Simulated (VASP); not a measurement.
# MgS (P4_12_12) in VASP: notebook

The runs below take MgS through relaxation of shape and atoms at fixed volume, with PBE.

Everything below comes from runs of VASP 6.6.1. Logs are shortened: lines on timing, memory, paths and dates and some standing lists are left out, and cuts for length are marked.

**1. The cell of the first run**

It takes space group P4_12_12 (No. 92, tetragonal). The conventional cell has a = 7.037 Å, b = 7.037 Å, c = 3.730 Å, α = 90.00°, β = 90.00°, γ = 90.00°. Mg (site symmetry 2) has 4 S at 2.50 to 2.52 Å within 3.3 Å. Within 3.3 Å of S (site symmetry 2) lie 4 Mg at 2.50 to 2.52 Å.

**2. Relaxation of shape and atoms at fixed volume, PBE (23.08 Å³/atom)**

INCAR reads:

```
SYSTEM = MgS
PREC     = Accurate       ! precision mode
ENCUT    = 600            ! plane-wave cutoff, eV
EDIFF    = 1E-7           ! SCF threshold, eV
ISMEAR   = 0              ! smearing method
SIGMA    = 0.02           ! smearing width, eV
LREAL    = .False.        ! projectors in reciprocal space
LASPH    = .True.         ! aspherical terms in the spheres
NELM     = 60             ! most SCF steps
ALGO     = Normal         ! electronic algorithm
ISIF     = 4              ! what is computed and relaxed
LWAVE    = .False.        ! write WAVECAR
LCHARG   = .False.        ! write CHGCAR
GGA      = PE             ! functional
IBRION   = 2              ! ionic algorithm
NSW      = 50             ! ionic steps
EDIFFG   = -0.01          ! ionic threshold
```

KPOINTS reads:

```
Automatic mesh
0
Gamma
  4 4 6
  0 0 0
```

POSCAR reads:

```
MgS
1.0
    7.0366944876      0.0000000000      0.0000000000
    0.0000000000      7.0366944876      0.0000000000
    0.0000000000      0.0000000000      3.7296223971
Mg S
4 4
Direct
    0.6640866202      0.6640866202      0.5000000000
    0.1640866202      0.8359133798      0.2500000000
    0.3359133798      0.3359133798      0.0000000000
    0.8359133798      0.1640866202      0.7500000000
    0.8316904125      0.8316904125      0.0000000000
    0.3316904125      0.6683095875      0.7500000000
    0.1683095875      0.1683095875      0.5000000000
    0.6683095875      0.3316904125      0.2500000000
```

Potentials or basis: VASP PAW PBE potentials, release 64 (Mg, S).

Launch:

```bash
cat potpaw_PBE.64/Mg/POTCAR potpaw_PBE.64/S/POTCAR > POTCAR
mpirun -np 1 vasp_std > vasp.out
```

OUTCAR:

```text
SYSTEM = MgS
   PREC = Accurate
   ENCUT = 600
   EDIFF = 1E-7
   ISMEAR = 0
   LREAL = .False.
   LASPH = .True.
   NELM = 60
   ISIF = 4
   GGA = PE
   IBRION = 2
   NSW = 50
   EDIFFG = -0.01

 ion  position               nearest neighbor table
   1  0.664  0.664  0.500-   5 2.50   5 2.50   8 2.52   6 2.52
   2  0.164  0.836  0.250-   6 2.50   6 2.50   7 2.52   5 2.52
   3  0.336  0.336  0.000-   7 2.50   7 2.50   8 2.52   6 2.52
   4  0.836  0.164  0.750-   8 2.50   8 2.50   5 2.52   7 2.52
   5  0.832  0.832  0.000-   1 2.50   1 2.50   4 2.52   2 2.52
   6  0.332  0.668  0.750-   2 2.50   2 2.50   3 2.52   1 2.52
   7  0.168  0.168  0.500-   3 2.50   3 2.50   4 2.52   2 2.52
   8  0.668  0.332  0.250-   4 2.50   4 2.50   1 2.52   3 2.52

  LATTYP: Found a simple tetragonal cell.
 ALAT       =     7.0366944876
 C/A-ratio  =     0.5300247728

  Lattice vectors:

 A1 = (   7.0366944876,   0.0000000000,   0.0000000000)
 A2 = (   0.0000000000,   7.0366944876,   0.0000000000)
 A3 = (   0.0000000000,   0.0000000000,   3.7296223971)

Analysis of symmetry for initial positions (statically):
=====================================================================
 Subroutine PRICEL returns:
 Original cell was already a primitive cell.

 Routine SETGRP: Setting up the symmetry group for a
 simple tetragonal supercell.

 Subroutine GETGRP returns: Found  8 space group operations
 (whereof  2 operations were pure point group operations)
 out of a pool of 16 trial point group operations.

The static configuration has the point symmetry C_2 .
 The point group associated with its full space group is D_4 .

Analysis of symmetry for dynamics (positions and initial velocities):
=====================================================================
 Subroutine PRICEL returns:
 Original cell was already a primitive cell.

 Routine SETGRP: Setting up the symmetry group for a
 simple tetragonal supercell.

 Subroutine GETGRP returns: Found  8 space group operations
 (whereof  2 operations were pure point group operations)
 out of a pool of 16 trial point group operations.

The dynamic configuration has the point symmetry C_2 .
 The point group associated with its full space group is D_4 .

 Subroutine INISYM returns: Found  8 space group operations
 (whereof  2 operations are pure point group operations),
 and found     1 'primitive' translations

----------------------------------------------------------------------------------------

                                     Primitive cell

  volume of cell :     184.6725

  direct lattice vectors                    reciprocal lattice vectors
     7.036694488  0.000000000  0.000000000     0.142112181  0.000000000  0.000000000
     0.000000000  7.036694488  0.000000000     0.000000000  0.142112181  0.000000000
     0.000000000  0.000000000  3.729622397     0.000000000  0.000000000  0.268123658

  length of vectors
     7.036694488  7.036694488  3.729622397     0.142112181  0.142112181  0.268123658

  position of ions in fractional coordinates (direct lattice)
     0.664086620  0.664086620  0.500000000
     0.164086620  0.835913380  0.250000000
     0.335913380  0.335913380  0.000000000
     0.835913380  0.164086620  0.750000000
     0.831690413  0.831690413  0.000000000
     0.331690413  0.668309587  0.750000000
     0.168309587  0.168309587  0.500000000
     0.668309587  0.331690413  0.250000000

  ion indices of the primitive-cell ions
   primitive index   ion index
                 1           1
                 2           2
                 3           3
                 4           4
[... 90 lines left out ...]
   ISMEAR =     0;   SIGMA  =   0.02  broadening in eV -4-tet -1-fermi 0-gaus
   EFERMI_NEDOS =   21; number of points for ismear=-14 and -15
   IALGO  =     38    algorithm
   IMIX   =      4    mixing-type and parameters
     AMIX     =   0.40;   BMIX     =  1.00
     AMIX_MAG =   1.60;   BMIX_MAG =  1.00
  volume/ion in A,a.u.               =      23.08       155.78
  Fermi-wavevector in a.u.,A,eV,Ry     =   0.912692  1.724737 11.333735  0.833006
  Thomas-Fermi vector in A             =   2.037117
   LORBIT       =      0    0 simple, 1 ext, 2 COOP (PROOUT), +10 PAW based schemes
   GGA     = PE    functional components
   LHFCALC =     F    Hartree Fock is set to
   AEXX    =    0.0000 exact exchange contribution
   IVDW    =     0    specifies the selected vdW correction
   LEPSILON=     F    determine dielectric tensor
   LRPA    =     F    only Hartree local field effects (RPA)
 conjugate gradient relaxation of ions
 non-spin polarized calculation
 Gauss-broadening in eV      SIGMA  =   0.02
  energy-cutoff  :      600.00
  volume of cell :      184.67
 maximum number of plane-waves:      6204
   NGX = 29   NGY = 29   NGZ = 15

--------------------------------------- Ionic step        1  -------------------------------------------

 number of electron      32.0000001 magnetization

 Free energy of the ion-electron system (eV)
  ---------------------------------------------------
  ext. energy  EPLUGINS =         0.00000000
  ---------------------------------------------------
  free energy    TOTEN  =       -32.91285149 eV

  energy without entropy =      -32.91285149  energy(sigma->0) =      -32.91285149

------------------------ aborting loop because EDIFF is reached ----------------------------------------

  FORCE on cell =-STRESS in cart. coord.  units (eV):
  Direction    XX          YY          ZZ          XY          YZ          ZX
  --------------------------------------------------------------------------------------
  -------------------------------------------------------------------------------------
  Total       -1.9118770     -1.9118770     -2.1477015      0.0000000      0.0000000      0.0000000
  in kB      -16.5870166    -16.5870166    -18.6329767      0.0000000      0.0000000      0.0000000
  external PRESSURE =     -17.2690033 kB  Pullay stress =       0.0000000 kB

 VOLUME and BASIS-vectors are now :
 -----------------------------------------------------------------------------
  energy-cutoff  :      600.00
  volume of cell :      184.67
      direct lattice vectors                 reciprocal lattice vectors
     7.036694488  0.000000000  0.000000000     0.142112181  0.000000000  0.000000000
     0.000000000  7.036694488  0.000000000     0.000000000  0.142112181  0.000000000
     0.000000000  0.000000000  3.729622397     0.000000000  0.000000000  0.268123658

 POSITION                                       TOTAL-FORCE (eV/Angst)
 -----------------------------------------------------------------------------------
      4.67297      4.67297      1.86481         0.005224      0.005224      0.000000
      1.15463      5.88207      0.93241         0.005224     -0.005224      0.000000
      2.36372      2.36372      0.00000        -0.005224     -0.005224      0.000000
      5.88207      1.15463      2.79722        -0.005224      0.005224      0.000000
      5.85235      5.85235      0.00000        -0.000425     -0.000425      0.000000
      2.33400      4.70269      2.79722        -0.000425      0.000425     -0.000000
      1.18434      1.18434      1.86481         0.000425      0.000425      0.000000
      4.70269      2.33400      0.93241         0.000425     -0.000425     -0.000000
 -----------------------------------------------------------------------------------
    total drift:                                0.000000      0.000000      0.000000

  FREE ENERGIE OF THE ION-ELECTRON SYSTEM (eV)
  ---------------------------------------------------
  free  energy   TOTEN  =       -32.9128514947 eV

  energy  without entropy=      -32.9128514947  energy(sigma->0) =      -32.91285149

--------------------------------------- Ionic step        2  -------------------------------------------

 number of electron      32.0000001 magnetization

 Free energy of the ion-electron system (eV)
  ---------------------------------------------------
  ext. energy  EPLUGINS =         0.00000000
  ---------------------------------------------------
  free energy    TOTEN  =       -32.91301197 eV

  energy without entropy =      -32.91301197  energy(sigma->0) =      -32.91301197

 E-fermi :   1.5742     XC(G=0):  -8.3328

 val. band max:        1.4392423524   @ k =   0.0000   0.0000   0.0000
 cond. band min:       4.1443666495   @ k =   0.0000   0.0000   0.0000
 fundamental gap:      2.7051242970
 Fermi energy:         1.5741589101

 k-point     1 :       0.0000    0.0000    0.0000
  band No.  band energies     occupation
      1     -10.2282      2.00000
      2      -9.4999      2.00000
      3      -9.4999      2.00000
      4      -9.4430      2.00000
      5      -2.4727      2.00000
      6      -1.2647      2.00000
[... 565 lines left out ...]
     20       5.7097      0.00000
     21       7.0804      0.00000

------------------------ aborting loop because EDIFF is reached ----------------------------------------

  FORCE on cell =-STRESS in cart. coord.  units (eV):
  Direction    XX          YY          ZZ          XY          YZ          ZX
  --------------------------------------------------------------------------------------
  -------------------------------------------------------------------------------------
  Total       -1.9521252     -1.9521252     -2.0407120      0.0000000     -0.0000000      0.0000000
  in kB      -16.9362009    -16.9362009    -17.7047599      0.0000000     -0.0000000      0.0000000
  external PRESSURE =     -17.1923872 kB  Pullay stress =       0.0000000 kB

 VOLUME and BASIS-vectors are now :
 -----------------------------------------------------------------------------
  energy-cutoff  :      600.00
  volume of cell :      184.67
      direct lattice vectors                 reciprocal lattice vectors
     7.040031697 -0.000000000  0.000000000     0.142044815  0.000000000  0.000000000
     0.000000000  7.040031697  0.000000000     0.000000000  0.142044815  0.000000000
     0.000000000  0.000000000  3.726087305     0.000000000  0.000000000  0.268378038

 POSITION                                       TOTAL-FORCE (eV/Angst)
 -----------------------------------------------------------------------------------
      4.67544      4.67544      1.86304         0.001072      0.001072      0.000000
      1.15543      5.88460      0.93152         0.001072     -0.001072      0.000000
      2.36459      2.36459      0.00000        -0.001072     -0.001072      0.000000
      5.88460      1.15543      2.79457        -0.001072      0.001072      0.000000
      5.85511      5.85511      0.00000         0.004578      0.004578      0.000000
      2.33509      4.70494      2.79457         0.004578     -0.004578     -0.000000
      1.18493      1.18493      1.86304        -0.004578     -0.004578      0.000000
      4.70494      2.33509      0.93152        -0.004578      0.004578     -0.000000
 -----------------------------------------------------------------------------------
    total drift:                               -0.000000      0.000000     -0.000000

  FREE ENERGIE OF THE ION-ELECTRON SYSTEM (eV)
  ---------------------------------------------------
  free  energy   TOTEN  =       -32.9130119658 eV

  energy  without entropy=      -32.9130119658  energy(sigma->0) =      -32.91301197

 reached required accuracy - stopping structural energy minimisation
```

Wall time 3.9 min (1 thread of Intel Xeon 8259CL, shared host); peak memory 0.36 GiB.

Results:

```
Free energy                  : -32.9130 eV
Energy gained by relaxing    : 0.0 meV/atom
Ionic steps                  : 2
Pressure after relaxing      : -1.7 GPa
Largest force after relaxing : 0.006 eV/Å
Band gap on the k mesh       : 2.71 eV
```

Forces in eV/Å, atoms in the order of the input:
```
Mg   0.001  0.001  0.000
Mg   0.001 -0.001  0.000
Mg  -0.001 -0.001  0.000
Mg  -0.001  0.001  0.000
S    0.005  0.005  0.000
S    0.005 -0.005  0.000
S   -0.005 -0.005  0.000
S   -0.005  0.005  0.000
```

Stress tensor (GPa, compression positive):
```
-1.69  0.00  0.00
 0.00 -1.69  0.00
 0.00  0.00 -1.77
```

The path:
| step | energy change (eV) | largest force (eV/Å) | pressure (GPa) | volume (Å³) |
| --- | --- | --- | --- | --- |
| 1 | 0.0000 | 0.0074 | -1.73 | 184.67 |
| 2 | -0.0002 | 0.0065 | -1.72 | 184.67 |

Final structure:
```xyz
8
Lattice="7.0400 0.0000 0.0000 0.0000 7.0400 0.0000 0.0000 0.0000 3.7261" Properties=species:S:1:pos:R:3 pbc="T T T"
Mg    4.6754    4.6754    1.8630
Mg    1.1554    5.8846    0.9315
Mg    2.3646    2.3646    0.0000
Mg    5.8846    1.1554    2.7946
S     5.8551    5.8551    0.0000
S     2.3351    4.7049    2.7946
S     1.1849    1.1849    1.8630
S     4.7049    2.3351    0.9315
```

(Part 1 of 2 ends here.)
